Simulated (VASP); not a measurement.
A run of VASP 6.6.1 is set up as follows.

INCAR

```
SYSTEM = Mn
ALGO = Normal ; EDIFF = 1E-6
ENCUT = 520 ; GGA = PS
ISIF = 2 ; ISMEAR = -1
LASPH = .TRUE. ; LCHARG = .FALSE.
LREAL = .FALSE. ; LWAVE = .FALSE.
NBANDS = 34 ; NELM = 80
PREC = Accurate ; SIGMA = 0.1
```

KPOINTS

```
k-points
0
G
  16 16 5
  0 0 0
```

File POSCAR:

```
Mn
1.0
    2.4550457766      0.0000000000      0.0000000000
   -1.2275228883      2.1261320100      0.0000000000
    0.0000000000      0.0000000000      7.9176401885
Mn
4
Direct
    1.0000000000      0.0000000000      1.0000000000
    1.0000000000      0.0000000000      0.5000000000
    0.3333333333      0.6666666667      0.2500000000
    0.6666666667      0.3333333333      0.7500000000
```

Potentials or basis: VASP PAW PBE potentials, release 64 (Mn_pv).

Run with:

```bash
$ cat potpaw_PBE.64/Mn_pv/POTCAR > POTCAR
$ mpirun -np 1 vasp_std > vasp.out
```

(1) Predict the band gap on the k mesh.

(2) Estimate the pressure.

Answers

(1) zero (band 26 reaches 12.23 eV, above the bottom of band 27 at 9.93 eV).

(2) -0.1 GPa.

Caveat: the PAW data sets were made with another functional, which shifts forces and pressure a little; the run has no spin polarisation.

Timing: the PBEsol single point behind this (4 atoms in its input) took 76 s of wall time on one MPI rank of Intel Xeon Platinum 8488C (Sapphire Rapids). The host was shared with other jobs, which can slow a run.
